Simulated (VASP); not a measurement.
# AlGa2N3 (P3m1) in VASP: single point with r2SCAN

Aim: the single point of AlGa2N3 with r2SCAN.

Program: VASP 6.6.1. These are calculated values, not measurements. Logs are shortened: lines on timing, memory, paths and dates and some standing lists are left out, and cuts for length are marked.

### 1 The cell of the first run

Symmetry: P3m1, No. 156, trigonal system. The conventional cell has a = 3.150 Å, b = 3.150 Å, c = 7.718 Å, α = 90.00°, β = 90.00°, γ = 120.00°. Within 2.5 Å of Al (site symmetry 3m) lie 4 N at 1.88 to 1.91 Å. Within 2.5 Å of N (site symmetry 3m) lie 1 Al at 1.88 Å and 3 Ga at 1.94 Å. N (site symmetry 3m) has 4 Ga at 1.94 Å within 2.6 Å. N (site symmetry 3m) has 3 Al at 1.91 Å and 1 Ga at 1.96 Å within 2.5 Å. Within 2.6 Å of Ga (site symmetry 3m) lie 4 N at 1.94 Å. Within 2.6 Å of Ga (site symmetry 3m) lie 4 N at 1.94 to 1.96 Å.

### 2 Single point, r2SCAN

Input file POSCAR:

```
AlGa2N3
1.0
    3.1504392091      0.0000000000      0.0000000000
   -1.5752196045      2.7283603882      0.0000000000
    0.0000000000      0.0000000000      7.7181676089
Al N Ga
1 3 2
Direct
    0.0000000000      0.0000000000     -0.0002635911
    0.0000000000      0.0000000000      0.2439063080
    0.3333333333      0.6666666667      0.5830158192
    0.6666666667      0.3333333333      0.9230931729
    0.3333333333      0.6666666667      0.3310472481
    0.6666666667      0.3333333333      0.6692010429
```

Input file INCAR.step1:

```
SYSTEM = AlGa2N3
PREC = Accurate
ENCUT = 520
ISMEAR = 0
SIGMA = 0.02
LREAL = .False.
LASPH = .True.
NELM = 80
NBANDS = 31
GGA = PE
ALGO = Normal
EDIFF = 1E-4
LWAVE = .True.
LCHARG = .False.
```

Input file INCAR.step2:

```
SYSTEM = AlGa2N3
PREC = Accurate
ENCUT = 520
EDIFF = 1E-7
ISMEAR = 0
SIGMA = 0.02
LREAL = .False.
LASPH = .True.
NELM = 80
ALGO = Normal
ISIF = 2
LWAVE = .False.
LCHARG = .True.
METAGGA = R2SCAN
LMIXTAU = .True.
LELF = .True.
LVHAR = .True.
NBANDS = 31
ISTART = 1
```

Input file KPOINTS:

```
regular mesh
0
Gamma
  12 12 4
  0 0 0
```

Potentials or basis: VASP PAW PBE potentials, release 64 (Al, N, Ga_d).

Launch:

```
$ cat potpaw_PBE.64/Al/POTCAR potpaw_PBE.64/N/POTCAR potpaw_PBE.64/Ga_d/POTCAR > POTCAR
$ cp INCAR.step1 INCAR
$ mpirun -np 1 vasp_std > vasp.out
$ cp INCAR.step2 INCAR
$ mpirun -np 1 vasp_std > vasp.out
```

OUTCAR:

```text
SYSTEM = AlGa2N3
   PREC = Accurate
   ENCUT = 520
   EDIFF = 1E-7
   ISMEAR = 0
   LREAL = .False.
   LASPH = .True.
   NELM = 80
   ISIF = 2
   METAGGA = R2SCAN
   ISTART = 1

 ion  position               nearest neighbor table
   1  0.000  0.000  1.000-   2 1.88   4 1.91   4 1.91   4 1.91   6 3.13   6 3.13   6 3.13   5 3.14
                             5 3.14   5 3.14
   2  0.000  0.000  0.244-   1 1.88   5 1.94   5 1.94   5 1.94
   3  0.333  0.667  0.583-   6 1.94   6 1.94   6 1.94   5 1.94
   4  0.667  0.333  0.923-   1 1.91   1 1.91   1 1.91   6 1.96
   5  0.333  0.667  0.331-   2 1.94   2 1.94   2 1.94   3 1.94   1 3.14   1 3.14   1 3.14
   6  0.667  0.333  0.669-   3 1.94   3 1.94   3 1.94   4 1.96   1 3.13   1 3.13   1 3.13

  LATTYP: Found a hexagonal cell.
 ALAT       =     3.1504392091
 C/A-ratio  =     2.4498703503

  Lattice vectors:

 A1 = (   3.1504392091,   0.0000000000,   0.0000000000)
 A2 = (  -1.5752196045,   2.7283603882,   0.0000000000)
 A3 = (   0.0000000000,   0.0000000000,   7.7181676089)

Analysis of symmetry for initial positions (statically):
=====================================================================
 Subroutine PRICEL returns:
 Original cell was already a primitive cell.

 Routine SETGRP: Setting up the symmetry group for a
 hexagonal supercell.

 Subroutine GETGRP returns: Found  6 space group operations
 (whereof  6 operations were pure point group operations)
 out of a pool of 24 trial point group operations.

The static configuration has the point symmetry C_3v.

Analysis of symmetry for dynamics (positions and initial velocities):
=====================================================================
 Subroutine PRICEL returns:
 Original cell was already a primitive cell.

 Routine SETGRP: Setting up the symmetry group for a
 hexagonal supercell.

 Subroutine GETGRP returns: Found  6 space group operations
 (whereof  6 operations were pure point group operations)
 out of a pool of 24 trial point group operations.

The dynamic configuration has the point symmetry C_3v.

 Subroutine INISYM returns: Found  6 space group operations
 (whereof  6 operations are pure point group operations),
 and found     1 'primitive' translations

----------------------------------------------------------------------------------------

                                     Primitive cell

  volume of cell :      66.3418

  direct lattice vectors                    reciprocal lattice vectors
     3.150439209  0.000000000  0.000000000     0.317416060  0.183260247  0.000000000
    -1.575219604  2.728360388  0.000000000     0.000000000  0.366520495  0.000000000
     0.000000000  0.000000000  7.718167609     0.000000000  0.000000000  0.129564432

  length of vectors
     3.150439209  3.150439209  7.718167609     0.366520495  0.366520495  0.129564432

  position of ions in fractional coordinates (direct lattice)
     0.000000000  0.000000000  0.999736409
     0.000000000  0.000000000  0.243906308
     0.333333333  0.666666667  0.583015819
     0.666666667  0.333333333  0.923093173
     0.333333333  0.666666667  0.331047248
     0.666666667  0.333333333  0.669201043

  ion indices of the primitive-cell ions
   primitive index   ion index
                 1           1
                 2           2
                 3           3
                 4           4
                 5           5
                 6           6

----------------------------------------------------------------------------------------

 KPOINTS: regular mesh

Automatic generation of k-mesh.
 Grid dimensions read from file:
 generate k-points for:   12   12    4

 Generating k-lattice:

  Cartesian coordinates                     Fractional coordinates (reciprocal lattice)
     0.026451338  0.015271687  0.000000000     0.083333333 -0.000000000  0.000000000
     0.000000000  0.030543375  0.000000000     0.000000000  0.083333333  0.000000000
     0.000000000  0.000000000  0.032391108     0.000000000  0.000000000  0.250000000

  Length of vectors
     0.030543375  0.030543375  0.032391108

  Shift w.r.t. Gamma in fractional coordinates (k-lattice)
     0.000000000  0.000000000  0.000000000

 Subroutine IBZKPT returns following result:
 ===========================================

 Found     69 irreducible k-points:

 Following reciprocal coordinates:
            Coordinates               Weight
  0.000000  0.000000  0.000000      1.000000
  0.083333  0.000000  0.000000      6.000000
  0.166667  0.000000  0.000000      6.000000
  0.250000  0.000000  0.000000      6.000000
  0.333333  0.000000  0.000000      6.000000
  0.416667  0.000000  0.000000      6.000000
[... 16 lines left out ...]
  0.166667  0.000000  0.250000      6.000000
  0.000000  0.166667  0.250000      6.000000
 [... further k-points ...]
   k-points           NKPTS =     69   k-points in BZ     NKDIM =     69   number of bands    NBANDS=     31
   number of dos      NEDOS =    301   number of ions     NIONS =      6
   total plane-waves  NPLWV =  34560
   dimension x,y,z NGX =    24 NGY =   24 NGZ =   60
   dimension x,y,z NGXF=    48 NGYF=   48 NGZF=  120
   ions per type =               1   3   2
   NGX,Y,Z   is equivalent  to a cutoff of  12.66, 12.66, 12.92 a.u.
   NGXF,Y,Z  is equivalent  to a cutoff of  25.33, 25.33, 25.85 a.u.
 SYSTEM =  AlGa2N3
   PREC   = accura    normal or accurate (medium, high low for compatibility)
   ISTART =      1    job   : 0-new  1-cont  2-samecut
   ICHARG =      0    charge: 1-file 2-atom 10-const
   ISPIN  =      1    spin polarized calculation?
   LNONCOLLINEAR =      F non collinear calculations
   LSORBIT =      F    spin-orbit coupling
   LASPH  =      T    aspherical Exc in radial PAW
   ENCUT  =  520.0 eV  38.22 Ry    6.18 a.u.   5.86  5.86 14.35*2*pi/ulx,y,z
   NELM   =     80;   NELMIN=  2; NELMDL=  0     # of ELM steps
   EDIFF  = 0.1E-06   stopping-criterion for ELM
   LREAL  =      F    real-space projection
   EDIFFG = 0.1E-05   stopping-criterion for IOM
   NSW    =      0    number of steps for IOM
   IBRION =     -1    ionic relax: 0-MD 1-quasi-New 2-CG
   NFREE  =      0    steps in history (QN), initial steepest desc. (CG)
   ISIF   =      2    stress and relaxation
   ISYM   =      2    0-nonsym 1-usesym 2-fastsym
   POTIM  = 0.5000    time-step for ionic-motion
   TEBEG  =    0.0;   TEEND  =   0.0 temperature during run
   PSTRESS=    0.0 pullay stress
   NELECT =      44.0000    total number of electrons
   NUPDOWN=      -1.0000    fix difference up-down
   EMIN   =  10.00;   EMAX   =-10.00  energy-range for DOS
   EFERMI =   0.00;   METHOD = LEGACY
   ISMEAR =     0;   SIGMA  =   0.02  broadening in eV -4-tet -1-fermi 0-gaus
   EFERMI_NEDOS =   21; number of points for ismear=-14 and -15
   IALGO  =     38    algorithm
   IMIX   =      4    mixing-type and parameters
     AMIX     =   0.40;   BMIX     =  1.00
     AMIX_MAG =   1.60;   BMIX_MAG =  1.00
  volume/ion in A,a.u.               =      11.06        74.62
  Fermi-wavevector in a.u.,A,eV,Ry     =   1.427677  2.697919 27.732243  2.038262
  Thomas-Fermi vector in A             =   2.547821
   LORBIT       =      0    0 simple, 1 ext, 2 COOP (PROOUT), +10 PAW based schemes
   METAGGA = R2SCAN    functional components
   LHFCALC =     F    Hartree Fock is set to
   AEXX    =    0.0000 exact exchange contribution
   IVDW    =     0    specifies the selected vdW correction
   LEPSILON=     F    determine dielectric tensor
   LRPA    =     F    only Hartree local field effects (RPA)
 non-spin polarized calculation
 Gauss-broadening in eV      SIGMA  =   0.02
  energy-cutoff  :      520.00
  volume of cell :       66.34
 maximum number of plane-waves:      1811
   NGX = 11   NGY = 11   NGZ = 29

 number of electron      44.0000017 magnetization

 Free energy of the ion-electron system (eV)
  ---------------------------------------------------
  ext. energy  EPLUGINS =         0.00000000
  ---------------------------------------------------
  free energy    TOTEN  =       -62.94253039 eV

  energy without entropy =      -62.94253039  energy(sigma->0) =      -62.94253039

 E-fermi :   5.5648     XC(G=0): -12.2778

 val. band max:        5.4232692202   @ k =   0.0000   0.0000   0.0000
 cond. band min:       8.2287208981   @ k =   0.0000   0.0000   0.0000
 fundamental gap:      2.8054516779
 Fermi energy:         5.5647789668

 k-point     1 :       0.0000    0.0000    0.0000
  band No.  band energies     occupation
      1     -11.2028      2.00000
      2     -10.4418      2.00000
      3      -9.9382      2.00000
      4      -8.2653      2.00000
      5      -8.2653      2.00000
      6      -8.1775      2.00000
[... 23 lines left out ...]
     30      17.1459      0.00000
     31      17.1460      0.00000

 k-point     2 :       0.0833    0.0000    0.0000
  band No.  band energies     occupation
      1     -11.1284      2.00000
      2     -10.4038      2.00000
      3      -9.8932      2.00000
      4      -8.2527      2.00000
      5      -8.2508      2.00000
      6      -8.1726      2.00000
[... 23 lines left out ...]
     30      16.8557      0.00000
     31      17.0470      0.00000

 k-point     3 :       0.1667    0.0000    0.0000
  band No.  band energies     occupation
      1     -10.9233      2.00000
      2     -10.3038      2.00000
      3      -9.7723      2.00000
      4      -8.2196      2.00000
      5      -8.2057      2.00000
      6      -8.1478      2.00000
[... 23 lines left out ...]
     30      16.8240      0.00000
     31      17.2199      0.00000

 k-point     4 :       0.2500    0.0000    0.0000
  band No.  band energies     occupation
      1     -10.6463      2.00000
      2     -10.1758      2.00000
      3      -9.6093      2.00000
      4      -8.1801      2.00000
      5      -8.1679      2.00000
      6      -8.0734      2.00000
[... 635 lines left out ...]
     30      16.8686      0.00000
     31      17.1592      0.00000

 k-point    23 :       0.1667    0.0000    0.2500
  band No.  band energies     occupation
      1     -10.8563      2.00000
      2     -10.4062      2.00000
      3      -9.7571      2.00000
      4      -8.2197      2.00000
      5      -8.2078      2.00000
      6      -8.1522      2.00000
[... 23 lines left out ...]
     30      17.0243      0.00000
     31      17.4303      0.00000

 k-point    24 :       0.0000    0.1667    0.2500
  band No.  band energies     occupation
      1     -10.8615      2.00000
      2     -10.3971      2.00000
      3      -9.7591      2.00000
      4      -8.2196      2.00000
      5      -8.1997      2.00000
      6      -8.1478      2.00000
[... 23 lines left out ...]
     30      16.9510      0.00000
     31      17.1415      0.00000

 [... further k-points ...]

------------------------ aborting loop because EDIFF is reached ----------------------------------------

  FORCE on cell =-STRESS in cart. coord.  units (eV):
  Direction    XX          YY          ZZ          XY          YZ          ZX
  --------------------------------------------------------------------------------------
  -------------------------------------------------------------------------------------
  Total        0.2757985      0.2757985      0.2670153      0.0000000      0.0000000      0.0000000
  in kB        6.6606313      6.6606313      6.4485154      0.0000000      0.0000000      0.0000000
  external PRESSURE =       6.5899260 kB  Pullay stress =       0.0000000 kB

 VOLUME and BASIS-vectors are now :
 -----------------------------------------------------------------------------
  energy-cutoff  :      520.00
  volume of cell :       66.34
      direct lattice vectors                 reciprocal lattice vectors
     3.150439209  0.000000000  0.000000000     0.317416060  0.183260247  0.000000000
    -1.575219604  2.728360388  0.000000000     0.000000000  0.366520495  0.000000000
     0.000000000  0.000000000  7.718167609     0.000000000  0.000000000  0.129564432

 POSITION                                       TOTAL-FORCE (eV/Angst)
 -----------------------------------------------------------------------------------
      0.00000      0.00000      7.71613         0.000000      0.000000      0.010723
      0.00000      0.00000      1.88251         0.000000      0.000000     -0.072079
     -0.00000      1.81891      4.49981         0.000000      0.000000      0.001097
      1.57522      0.90945      7.12459         0.000000      0.000000      0.070393
     -0.00000      1.81891      2.55508         0.000000      0.000000     -0.005370
      1.57522      0.90945      5.16501        -0.000000     -0.000000     -0.004763
 -----------------------------------------------------------------------------------
    total drift:                               -0.000026      0.000019     -0.005924

  FREE ENERGIE OF THE ION-ELECTRON SYSTEM (eV)
  ---------------------------------------------------
  free  energy   TOTEN  =       -62.9425303949 eV

  energy  without entropy=      -62.9425303949  energy(sigma->0) =      -62.94253039
```

It took 16 min on 1 thread of Intel Xeon 8259CL, shared host; peak memory 0.28 GiB.

Results:

| Quantity | Value |
| --- | --- |
| Free energy | -62.9425 eV |
| Pressure | 0.7 GPa |
| Largest force | 0.072 eV/Å |
| Band gap on the k mesh | 2.81 eV |

Forces on the atoms (eV/Å):
```
Al   0.000  0.000  0.011
N    0.000  0.000 -0.072
N    0.000  0.000  0.001
N    0.000  0.000  0.070
Ga   0.000  0.000 -0.005
Ga   0.000  0.000 -0.005
```

Caveat: the PAW data sets were made with another functional, which shifts forces and pressure a little.
